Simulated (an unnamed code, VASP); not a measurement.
One calculation of Te, two programs

```
Te
1.0
     4.74740    0.00000    0.00000
    -2.37370    4.11137    0.00000
     0.00000    0.00000    5.89673
Te
3
Direct
  0.25177 0.00000 0.33333
  0.00000 0.25177 0.66667
  0.74823 0.74823 0.00000
```

Alike in both runs: functional revPBE; k mesh 5 × 5 × 3; occupations fermi-dirac, width 0.05 eV; no spin polarisation.

The unnamed code relaxed the structure, and its values are those at the end. VASP's run is a single point on that final structure, the one shown.

```csv
,VASP,unnamed code
version,VASP 6.6.1,unnamed code
potentials or method,"VASP PAW PBE potentials, release 64 (Te)","plane waves (420 eV) with PAW, scalar-relativistic"
plane-wave cutoff (eV),520,420
valence electrons in the cell,18,48
```

The unnamed code gave:

```
pressure (GPa)                     : 0.0
rms of the force components (eV/Å) : 0.001
```

Question: Which values does VASP return?

Answer: Pressure (GPa): 0.0; rms of the force components (eV/Å): 0.004.

VASP's potentials were made for PBE, not for revPBE. With one functional, cell and mesh, what is left measures potentials, basis and numerics. VASP's potentials hold 18 valence electrons a cell and the unnamed code's 48, so a difference there can come from the potentials and not from the codes.

Spin-orbit coupling is off throughout.
